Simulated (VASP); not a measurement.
Wanted: the native input for a VASP 6.6.1 run.

```yaml
Task: relaxation of cell and atoms
Functional: PBE
Potentials_or_basis: VASP PAW PBE potentials, release 64 (Ta_pv, Si, I)
Cutoff: 600 eV
k_mesh: 10 × 10 × 4
Occupations: gaussian, width 0.1 eV
Spin: no spin polarisation
Dipole_correction: no
Further_INCAR_settings: ALGO = Fast; EDIFF = 1e-06; IBRION = 2; EDIFFG = -0.01; NSW = 100; ISIF = 3
```

The structure of Ta2SiI2 lies in POSCAR:

```
Ta2SiI2
1.0
    3.8500663270      0.0000000000      0.0000000000
    0.0000000000      3.8500663270      0.0000000000
    0.0000000000      0.0000000000      8.8206093114
Ta Si I
2 1 2
Direct
    0.0000000000      0.5000000000      0.5000000000
    0.5000000000      0.0000000000      0.5000000000
    0.0000000000      0.0000000000      0.0000000000
    0.5000000000      0.5000000000      0.2436226215
    0.5000000000      0.5000000000      0.7563773785
```

The cell was generated, and may not be a known phase.

These files were run (other wordings do the same):

INCAR

```
PREC     = Accurate       # precision mode
ENCUT    = 600            # plane-wave cutoff, eV
EDIFF    = 1E-6           # SCF threshold, eV
ISMEAR   = 0              # smearing method
SIGMA    = 0.1            # smearing width, eV
LREAL    = F              # projectors in reciprocal space
LASPH    = T              # aspherical terms in the spheres
NELM     = 80             # most SCF steps
ALGO     = Fast           # electronic algorithm
ISIF     = 3              # what is computed and relaxed
LWAVE    = F              # write WAVECAR
LCHARG   = F              # write CHGCAR
GGA      = PE             # functional
IBRION   = 2              # ionic algorithm
NSW      = 100            # ionic steps
EDIFFG   = -0.01          # ionic threshold
```

KPOINTS

```
regular mesh
0
Gamma
  10 10 4
```

Potentials or basis: VASP PAW PBE potentials, release 64 (Ta_pv, Si, I).

Launch:

```sh
$ cat potpaw_PBE.64/Ta_pv/POTCAR potpaw_PBE.64/Si/POTCAR potpaw_PBE.64/I/POTCAR > POTCAR
$ mpirun -np 1 vasp_std > vasp.out
```

Results of the run:

```yaml
Relaxed_volume: 26.52 Å³/atom
Relaxed_cell: a = 3.823 Å, b = 3.823 Å, c = 9.072 Å, α = 90.00°, β = 90.00°, γ = 90.00°
Space_group_after_relaxing_to_0.1_Å: P4/mmm (No. 123)
Energy_gained_by_relaxing: 3.0 meV/atom
Ionic_steps: 8
Pressure_after_relaxing: 0.0 GPa
Band_gap_on_the_k_mesh: zero (bands 20 and 21 overlap by 1.09 eV)
```

Caveat: spin-orbit coupling is left out, which moves the levels of the heavy elements.

It took 33 min on 1 thread of Oxide Virtual Turin-like Processor (shared host), peak memory 0.41 GiB.
